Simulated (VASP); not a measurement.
# Mg2NCl (Cm) in VASP: single point with PBE

Aim: the single point of Mg2NCl with PBE.

Everything below comes from runs of VASP 6.6.1. Logs are shortened: lines on timing, memory, paths and dates and some standing lists are left out, and cuts for length are marked.

### 1 The cell of the first run

It takes space group Cm (No. 8, monoclinic). Conventional cell: a = 5.753 Å, b = 3.321 Å, c = 6.302 Å, α = 90.00°, β = 107.72°, γ = 90.00°. Mg (site symmetry m) has 3 N at 2.17 Å and 3 Mg at 2.79 Å and 3 Cl at 2.79 to 2.86 Å within 2.9 Å. Within 2.9 Å of Mg (site symmetry m) lie 3 N at 2.17 Å and 3 Cl at 2.66 to 2.74 Å and 3 Mg at 2.79 Å. N (site symmetry m) has 6 Mg at 2.17 Å within 2.9 Å. Cl (site symmetry m) has 6 Mg at 2.66 to 2.86 Å and 6 Cl at 3.32 Å and 2 N at 3.48 Å within 3.5 Å.

### 2 Single point, PBE

INCAR

```
SYSTEM = Mg2NCl
PREC     = Accurate       ! precision mode
ENCUT    = 520            ! plane-wave cutoff, eV
EDIFF    = 1E-6           ! SCF threshold, eV
ISMEAR   = 0              ! smearing method
SIGMA    = 0.05           ! smearing width, eV
LREAL    = .False.        ! projectors in reciprocal space
LASPH    = .True.         ! aspherical terms in the spheres
NELM     = 100            ! most SCF steps
ALGO     = Normal         ! electronic algorithm
ISIF     = 2              ! what is computed and relaxed
LWAVE    = .False.        ! write WAVECAR
LCHARG   = .True.         ! write CHGCAR
GGA      = PE             ! functional
LELF     = .True.         ! ELF
LVHAR    = .True.       
NBANDS   = 16             ! bands
```

KPOINTS

```
regular mesh
0
Gamma
  9 9 9
  0 0 0
```

POSCAR

```
Mg2NCl
1.0
    1.6606666161      0.9587863178      6.0029770000
   -1.6606666161      0.9587863178      6.0029770000
    0.0000000000     -1.9175726357      6.0029770000
Mg N Cl
2 1 1
Direct
    0.2228150000      0.2228150000      0.2228150000
    0.7771850000      0.7771850000      0.7771850000
    0.5000000000      0.5000000000      0.5000000000
    0.0281204252     -0.0080619834     -0.0080619834
```

Potentials or basis: VASP PAW PBE potentials, release 64 (Mg, N, Cl).

Command:

```
cat potpaw_PBE.64/Mg/POTCAR potpaw_PBE.64/N/POTCAR potpaw_PBE.64/Cl/POTCAR > POTCAR
mpirun -np 1 vasp_std > vasp.out
```

OUTCAR:

```text
SYSTEM = Mg2NCl
   PREC = Accurate
   ENCUT = 520
   EDIFF = 1E-6
   ISMEAR = 0
   LREAL = .False.
   LASPH = .True.
   NELM = 100
   ISIF = 2
   GGA = PE

 ion  position               nearest neighbor table
   1  0.223  0.223  0.223-   3 2.17   3 2.17   3 2.17   2 2.79   2 2.79   2 2.79   4 2.79   4 2.79
                             4 2.86
   2  0.777  0.777  0.777-   3 2.17   3 2.17   3 2.17   4 2.66   4 2.74   4 2.74   1 2.79   1 2.79
                             1 2.79
   3  0.500  0.500  0.500-   1 2.17   2 2.17   1 2.17   1 2.17   2 2.17   2 2.17
   4  0.028  0.992  0.992-   2 2.66   2 2.74   2 2.74   1 2.79   1 2.79   1 2.86

  LATTYP: Found a trigonal (rhomboedric) cell.
 ALAT       =     6.3018106664
 COS(alpha) =     0.8611121662

  Lattice vectors:

 A1 = (   1.6606666161,   0.9587863178,   6.0029770000)
 A2 = (  -1.6606666161,   0.9587863178,   6.0029770000)
 A3 = (   0.0000000000,  -1.9175726357,   6.0029770000)

Analysis of symmetry for initial positions (statically):
=====================================================================
 Subroutine PRICEL returns:
 Original cell was already a primitive cell.

 Routine SETGRP: Setting up the symmetry group for a
 trigonal (rhombohedral) supercell.

 Subroutine GETGRP returns: Found  2 space group operations
 (whereof  2 operations were pure point group operations)
 out of a pool of 12 trial point group operations.

The static configuration has the point symmetry C_1h.

Analysis of symmetry for dynamics (positions and initial velocities):
=====================================================================
 Subroutine PRICEL returns:
 Original cell was already a primitive cell.

 Routine SETGRP: Setting up the symmetry group for a
 trigonal (rhombohedral) supercell.

 Subroutine GETGRP returns: Found  2 space group operations
 (whereof  2 operations were pure point group operations)
 out of a pool of 12 trial point group operations.

The dynamic configuration has the point symmetry C_1h.

 Subroutine INISYM returns: Found  2 space group operations
 (whereof  2 operations are pure point group operations),
 and found     1 'primitive' translations

----------------------------------------------------------------------------------------

                                     Primitive cell

  volume of cell :      57.3485

  direct lattice vectors                    reciprocal lattice vectors
[... 93 lines left out ...]
   EDIFFG = 0.1E-04   stopping-criterion for IOM
   NSW    =      0    number of steps for IOM
   IBRION =     -1    ionic relax: 0-MD 1-quasi-New 2-CG
   NFREE  =      0    steps in history (QN), initial steepest desc. (CG)
   ISIF   =      2    stress and relaxation
   ISYM   =      2    0-nonsym 1-usesym 2-fastsym
   POTIM  = 0.5000    time-step for ionic-motion
   TEBEG  =    0.0;   TEEND  =   0.0 temperature during run
   PSTRESS=    0.0 pullay stress
   NELECT =      16.0000    total number of electrons
   NUPDOWN=      -1.0000    fix difference up-down
   EMIN   =  10.00;   EMAX   =-10.00  energy-range for DOS
   EFERMI =   0.00;   METHOD = LEGACY
   ISMEAR =     0;   SIGMA  =   0.05  broadening in eV -4-tet -1-fermi 0-gaus
   EFERMI_NEDOS =   21; number of points for ismear=-14 and -15
   IALGO  =     38    algorithm
   IMIX   =      4    mixing-type and parameters
     AMIX     =   0.40;   BMIX     =  1.00
     AMIX_MAG =   1.60;   BMIX_MAG =  1.00
  volume/ion in A,a.u.               =      14.34        96.75
  Fermi-wavevector in a.u.,A,eV,Ry     =   1.069730  2.021496 15.569443  1.144322
  Thomas-Fermi vector in A             =   2.205418
   LORBIT       =      0    0 simple, 1 ext, 2 COOP (PROOUT), +10 PAW based schemes
   GGA     = PE    functional components
   LHFCALC =     F    Hartree Fock is set to
   AEXX    =    0.0000 exact exchange contribution
   IVDW    =     0    specifies the selected vdW correction
   LEPSILON=     F    determine dielectric tensor
   LRPA    =     F    only Hartree local field effects (RPA)
 non-spin polarized calculation
 Gauss-broadening in eV      SIGMA  =   0.05
  energy-cutoff  :      520.00
  volume of cell :       57.35
 maximum number of plane-waves:      1564
   NGX = 23   NGY = 23   NGZ = 23

 number of electron      16.0000000 magnetization

 Free energy of the ion-electron system (eV)
  ---------------------------------------------------
  ext. energy  EPLUGINS =         0.00000000
  ---------------------------------------------------
  free energy    TOTEN  =       -17.79537555 eV

  energy without entropy =      -17.79537555  energy(sigma->0) =      -17.79537555

 E-fermi :   4.2730     XC(G=0):  -9.9201

 val. band max:        4.0390757589   @ k =   0.0000   0.0000   0.0000
 cond. band min:       6.2352535444   @ k =   0.0000   0.0000   0.0000
 fundamental gap:      2.1961777855
 Fermi energy:         4.2729608529

 k-point     1 :       0.0000    0.0000    0.0000
  band No.  band energies     occupation
      1     -12.4894      2.00000
      2      -8.6960      2.00000
      3      -2.2346      2.00000
      4       1.6443      2.00000
      5       1.6519      2.00000
      6       3.0222      2.00000
[... 433 lines left out ...]
      3      -1.5728      2.00000
      4      -0.8218      2.00000
      5       0.4741      2.00000
      6       0.6934      2.00000
[... 8 lines left out ...]
     15      14.4297      0.00000
     16      15.6380      0.00000

 [... further k-points ...]

------------------------ aborting loop because EDIFF is reached ----------------------------------------

  FORCE on cell =-STRESS in cart. coord.  units (eV):
  Direction    XX          YY          ZZ          XY          YZ          ZX
  --------------------------------------------------------------------------------------
  -------------------------------------------------------------------------------------
  Total       -0.1162859     -0.1300514     -0.0633239      0.0119212      0.0211687      0.0366652
  in kB       -3.2487445     -3.6333179     -1.7691159      0.3330503      0.5914006      1.0243356
  external PRESSURE =      -2.8837261 kB  Pullay stress =       0.0000000 kB

 VOLUME and BASIS-vectors are now :
 -----------------------------------------------------------------------------
  energy-cutoff  :      520.00
  volume of cell :       57.35
      direct lattice vectors                 reciprocal lattice vectors
     1.660666616  0.958786318  6.002977000     0.301083911  0.173830877  0.055528004
    -1.660666616  0.958786318  6.002977000    -0.301083911  0.173830877  0.055528004
     0.000000000 -1.917572636  6.002977000     0.000000000 -0.347661754  0.055528004

 POSITION                                       TOTAL-FORCE (eV/Angst)
 -----------------------------------------------------------------------------------
      0.00000     -0.00000      4.01266        -0.002562     -0.001479     -0.074991
      0.00000     -0.00000     13.99627         0.015261      0.008811      0.072113
      0.00000     -0.00000      9.00447         0.022134      0.012779      0.231105
     -1.60058     -0.92410     12.07797        -0.034834     -0.020111     -0.228227
 -----------------------------------------------------------------------------------
    total drift:                                0.000045      0.000026     -0.000023

  FREE ENERGIE OF THE ION-ELECTRON SYSTEM (eV)
  ---------------------------------------------------
  free  energy   TOTEN  =       -17.7953755537 eV

  energy  without entropy=      -17.7953755537  energy(sigma->0) =      -17.79537555
```

Run time: 9.7 min. Hardware: 1 thread of Intel Xeon Platinum 8488C (Sapphire Rapids), shared host; peak memory 0.45 GiB.

What came out:

- Free energy: -17.7954 eV
- Pressure: -0.3 GPa
- Largest force: 0.233 eV/Å
- Band gap on the k mesh: 2.20 eV, direct

Forces on the atoms (eV/Å):
```
Mg  -0.003 -0.001 -0.075
Mg   0.015  0.009  0.072
N    0.022  0.013  0.231
Cl  -0.035 -0.020 -0.228
```

Caveat: the cell differs from its parent crystal (all Cl atoms moved -0.100 Å, as atom 4 towards its neighbour atom 1 (Mg) at 2.764 Å).
